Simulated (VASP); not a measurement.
# Os (P6_3/mmc) in VASP: relaxation of cell and atoms with r2SCAN

Aim: the relaxation of cell and atoms of Os with r2SCAN.

Program: VASP 6.6.1. These are calculated values, not measurements. Logs are shortened: lines on timing, memory, paths and dates and some standing lists are left out, and cuts for length are marked.

**1. The cell of the first run**

It takes space group P6_3/mmc (No. 194, hexagonal). Conventional cell: a = 2.746 Å, b = 2.746 Å, c = 4.326 Å, α = 90.00°, β = 90.00°, γ = 120.00°. Within 3.5 Å of Os (site symmetry -6m2) lie 12 Os at 2.68 to 2.75 Å.

**2. Relaxation of cell and atoms, r2SCAN**

File POSCAR:

```
Os
1.0
    2.7461342300      0.0000000000      0.0000000000
   -1.3730671200      2.3782220100      0.0000000000
    0.0000000000      0.0000000000      4.3263142200
Os
2
Direct
    0.3333333300      0.6666666700      0.2500000000
    0.6666666700      0.3333333300      0.7500000000
```

File INCAR.step1:

```
PREC     = Accurate       # precision mode
ENCUT    = 600            # plane-wave cutoff, eV
ISMEAR   = 0              # smearing method
SIGMA    = 0.1            # smearing width, eV
LREAL    = False          # projectors in reciprocal space
LASPH    = True           # aspherical terms in the spheres
NELM     = 80             # most SCF steps
GGA      = PE             # functional
ALGO     = Normal         # electronic algorithm
EDIFF    = 1E-4           # SCF threshold, eV
LWAVE    = True           # write WAVECAR
LCHARG   = False          # write CHGCAR
```

File INCAR.step2:

```
PREC     = Accurate       # precision mode
ENCUT    = 600            # plane-wave cutoff, eV
EDIFF    = 1E-6           # SCF threshold, eV
ISMEAR   = 0              # smearing method
SIGMA    = 0.1            # smearing width, eV
LREAL    = False          # projectors in reciprocal space
LASPH    = True           # aspherical terms in the spheres
NELM     = 80             # most SCF steps
ALGO     = Normal         # electronic algorithm
ISIF     = 3              # what is computed and relaxed
LWAVE    = False          # write WAVECAR
LCHARG   = False          # write CHGCAR
METAGGA  = R2SCAN         # meta-GGA
LMIXTAU  = True         
IBRION   = 2              # ionic algorithm
NSW      = 100            # ionic steps
EDIFFG   = -0.002         # ionic threshold
ISTART   = 1
```

File KPOINTS:

```
regular mesh
0
Gamma
  18 18 10
```

Potentials or basis: VASP PAW PBE potentials, release 64 (Os).

Started as:

```console
$ cat potpaw_PBE.64/Os/POTCAR > POTCAR
$ cp INCAR.step1 INCAR
$ mpirun -np 1 vasp_std > vasp.out
$ cp INCAR.step2 INCAR
$ mpirun -np 1 vasp_std > vasp.out
```

OUTCAR:

```text
PREC = Accurate
   ENCUT = 600
   EDIFF = 1E-6
   ISMEAR = 0
   LREAL = False
   LASPH = True
   NELM = 80
   ISIF = 3
   METAGGA = R2SCAN
   IBRION = 2
   NSW = 100
   EDIFFG = -0.002
   ISTART = 1

 ion  position               nearest neighbor table
   1  0.333  0.667  0.250-   2 2.68   2 2.68   2 2.68   2 2.68   2 2.68   2 2.68
   2  0.667  0.333  0.750-   1 2.68   1 2.68   1 2.68   1 2.68   1 2.68   1 2.68

  LATTYP: Found a hexagonal cell.
 ALAT       =     2.7461342300
 C/A-ratio  =     1.5754197929

  Lattice vectors:

 A1 = (   2.7461342300,   0.0000000000,   0.0000000000)
 A2 = (  -1.3730671200,   2.3782220100,   0.0000000000)
 A3 = (   0.0000000000,   0.0000000000,   4.3263142200)

Analysis of symmetry for initial positions (statically):
=====================================================================
 Subroutine PRICEL returns:
 Original cell was already a primitive cell.

 Routine SETGRP: Setting up the symmetry group for a
 hexagonal supercell.

 Subroutine GETGRP returns: Found 24 space group operations
 (whereof 12 operations were pure point group operations)
 out of a pool of 24 trial point group operations.

The static configuration has the point symmetry D_3d.
 The point group associated with its full space group is D_6h.

Analysis of symmetry for dynamics (positions and initial velocities):
=====================================================================
 Subroutine PRICEL returns:
 Original cell was already a primitive cell.

 Routine SETGRP: Setting up the symmetry group for a
 hexagonal supercell.

 Subroutine GETGRP returns: Found 24 space group operations
 (whereof 12 operations were pure point group operations)
 out of a pool of 24 trial point group operations.

The dynamic configuration has the point symmetry D_3d.
 The point group associated with its full space group is D_6h.

 Subroutine INISYM returns: Found 24 space group operations
 (whereof 12 operations are pure point group operations),
 and found     1 'primitive' translations

----------------------------------------------------------------------------------------

                                     Primitive cell

  volume of cell :      28.2548

  direct lattice vectors                    reciprocal lattice vectors
     2.746134230  0.000000000  0.000000000     0.364148259  0.210241096  0.000000000
[... 100 lines left out ...]
   EFERMI =   0.00;   METHOD = LEGACY
   ISMEAR =     0;   SIGMA  =   0.10  broadening in eV -4-tet -1-fermi 0-gaus
   EFERMI_NEDOS =   21; number of points for ismear=-14 and -15
   IALGO  =     38    algorithm
   IMIX   =      4    mixing-type and parameters
     AMIX     =   0.40;   BMIX     =  1.00
     AMIX_MAG =   1.60;   BMIX_MAG =  1.00
  volume/ion in A,a.u.               =      14.13        95.34
  Fermi-wavevector in a.u.,A,eV,Ry     =   1.354412  2.559467 24.958956  1.834432
  Thomas-Fermi vector in A             =   2.481586
   LORBIT       =      0    0 simple, 1 ext, 2 COOP (PROOUT), +10 PAW based schemes
   METAGGA = R2SCAN    functional components
   LHFCALC =     F    Hartree Fock is set to
   AEXX    =    0.0000 exact exchange contribution
   IVDW    =     0    specifies the selected vdW correction
   LEPSILON=     F    determine dielectric tensor
   LRPA    =     F    only Hartree local field effects (RPA)
 conjugate gradient relaxation of ions
 non-spin polarized calculation
 Gauss-broadening in eV      SIGMA  =   0.10
  energy-cutoff  :      600.00
  volume of cell :       28.25
 maximum number of plane-waves:       972
 NGX is ok and might be reduce to    24

--------------------------------------- Ionic step        1  -------------------------------------------

 number of electron      16.0000001 magnetization

 Free energy of the ion-electron system (eV)
  ---------------------------------------------------
  ext. energy  EPLUGINS =         0.00000000
  ---------------------------------------------------
  free energy    TOTEN  =      -106.00609047 eV

  energy without entropy =     -105.99852806  energy(sigma->0) =     -106.00230926

------------------------ aborting loop because EDIFF is reached ----------------------------------------

  FORCE on cell =-STRESS in cart. coord.  units (eV):
  Direction    XX          YY          ZZ          XY          YZ          ZX
  --------------------------------------------------------------------------------------
  -------------------------------------------------------------------------------------
  Total       -0.4841212     -0.4841212     -0.2573700      0.0000000      0.0000000      0.0000000
  in kB      -27.4519054    -27.4519055    -14.5940670      0.0000001      0.0000000      0.0000000
  external PRESSURE =     -23.1659593 kB  Pullay stress =       0.0000000 kB
[... 131 lines left out ...]
--------------------------------------- Ionic step        5  -------------------------------------------

 number of electron      16.0000001 magnetization

 Free energy of the ion-electron system (eV)
  ---------------------------------------------------
  ext. energy  EPLUGINS =         0.00000000
  ---------------------------------------------------
  free energy    TOTEN  =      -106.00744537 eV

  energy without entropy =     -106.00011996  energy(sigma->0) =     -106.00378267

 E-fermi :   9.1970     XC(G=0): -15.3631

 val. band max:        9.1858391563   @ k =   0.2222   0.0556   0.3000
 cond. band min:       9.2001126165   @ k =   0.2778   0.0000   0.1000
 fundamental gap:      0.0142734601
 Fermi energy:         9.1969744234

 k-point     1 :       0.0000    0.0000    0.0000
  band No.  band energies     occupation
      1      -2.1980      2.00000
      2       1.1011      2.00000
      3       6.0423      2.00000
      4       6.0423      2.00000
      5       6.3094      2.00000
      6       6.9042      2.00000
      7       6.9042      2.00000
      8       7.5638      2.00000
      9       7.5638      2.00000
     10       9.2058      0.90023
     11      10.9354      0.00000
     12      10.9354      0.00000
[... 331 lines left out ...]
 k-point    24 :       0.3889    0.1111    0.0000
  band No.  band energies     occupation
      1       2.1174      2.00000
      2       2.2281      2.00000
      3       2.5935      2.00000
      4       5.4421      2.00000
      5       5.5272      2.00000
      6       6.4490      2.00000
      7       7.2020      2.00000
      8      10.8319      0.00000
      9      11.2772      0.00000
     10      11.7610      0.00000
     11      13.2405      0.00000
     12      16.4310      0.00000

 [... further k-points ...]
[... 5 lines left out ...]
  --------------------------------------------------------------------------------------
  -------------------------------------------------------------------------------------
  Total       -0.0007186     -0.0007186      0.0024458      0.0000000      0.0000000      0.0000000
  in kB       -0.0409757     -0.0409757      0.1394528      0.0000000      0.0000000      0.0000000
  external PRESSURE =       0.0191671 kB  Pullay stress =       0.0000000 kB
[... 17 lines left out ...]
  FREE ENERGIE OF THE ION-ELECTRON SYSTEM (eV)
  ---------------------------------------------------
  free  energy   TOTEN  =      -106.0074453713 eV

  energy  without entropy=     -106.0001199642  energy(sigma->0) =     -106.00378267

 reached required accuracy - stopping structural energy minimisation
```

OSZICAR.step1:

```text
N       E                     dE             d eps       ncg     rms          rms(c)
DAV:   1     0.120680348502E+03    0.12068E+03   -0.83430E+03  5328   0.144E+03
DAV:   2    -0.145844691531E+02   -0.13526E+03   -0.12286E+03  5484   0.422E+02
DAV:   3    -0.236419463954E+02   -0.90575E+01   -0.81563E+01  6652   0.873E+01
DAV:   4    -0.239107644224E+02   -0.26882E+00   -0.26398E+00  5584   0.163E+01
DAV:   5    -0.239140614073E+02   -0.32970E-02   -0.32900E-02  6264   0.144E+00    0.227E+01
DAV:   6    -0.228248678250E+02    0.10892E+01   -0.11862E+00  5784   0.103E+01    0.103E+01
DAV:   7    -0.225041499983E+02    0.32072E+00   -0.83654E-01  6116   0.847E+00    0.445E-01
DAV:   8    -0.224985048196E+02    0.56452E-02   -0.74991E-03  5480   0.716E-01    0.275E-01
DAV:   9    -0.224962090748E+02    0.22957E-02   -0.14740E-03  5740   0.468E-01    0.587E-02
DAV:  10    -0.224962496726E+02   -0.40598E-04   -0.61904E-05  2896   0.871E-02
   1 F= -.22496250E+02 E0= -.22492353E+02  d E =-.779366E-02
```

Run time: 23 min. Hardware: 1 thread of Oxide Virtual Turin-like, shared host; peak memory 0.2 GiB.

Results:

```yaml
Free_energy: -106.0074 eV
Relaxed_volume: 14.05 Å³/atom
Relaxed_cell: a = 2.739 Å, b = 2.739 Å, c = 4.326 Å, α = 90.00°, β = 90.00°, γ = 120.00°
Space_group_after_relaxing_to_0.1_Å: P6_3/mmc (No. 194)
Energy_gained_by_relaxing: 0.7 meV/atom
Ionic_steps: 5
Pressure_after_relaxing: 0.0 GPa
Band_gap_on_the_k_mesh: zero (bands 8 and 9 overlap by 4.05 eV)
```

The path:
| step | energy change (eV) | largest force (eV/Å) | pressure (GPa) | volume (Å³) |
| --- | --- | --- | --- | --- |
| 1 | 0.0000 | 0.0000 | -2.32 | 28.25 |
| 2 | 0.0215 | 0.0000 | 11.13 | 27.43 |
| 3 | -0.0013 | 0.0000 | 0.11 | 28.09 |
| 4 | -0.0012 | 0.0000 | -0.12 | 28.10 |
| 5 | -0.0014 | 0.0000 | 0.00 | 28.10 |

Final structure:
```xyz
2
Lattice="2.7387 0.0000 0.0000 -1.3694 2.3718 0.0000 0.0000 0.0000 4.3258" Properties=species:S:1:pos:R:3 pbc="T T T"
Os    0.0000    1.5812    1.0815
Os    1.3694    0.7906    3.2444
```

Levels at points of the mesh, in eV from the Fermi level:
| k point | band 5 | band 6 | band 7 | band 8 | band 9 | band 10 | band 11 | band 12 |
| --- | --- | --- | --- | --- | --- | --- | --- | --- |
| (0.00, 0.00, 0.00) | -2.89 | -2.29 | -2.29 | -1.63 | -1.63 | 0.01 | 1.74 | 1.74 |
| (0.50, 0.00, 0.00) | -3.04 | -2.70 | -1.95 | 2.09 | 2.67 | 2.78 | 4.56 | 5.94 |
| (0.00, 0.00, 0.50) | -3.36 | -3.36 | -3.36 | -3.36 | 0.91 | 0.91 | 0.91 | 0.91 |
| (0.50, 0.00, 0.50) | -1.26 | -1.26 | -0.18 | -0.18 | 2.44 | 2.44 | 3.41 | 3.41 |

Caveat: the PAW data sets were made with another functional, which shifts forces and pressure a little; spin-orbit coupling is left out, which moves the levels of the heavy elements.
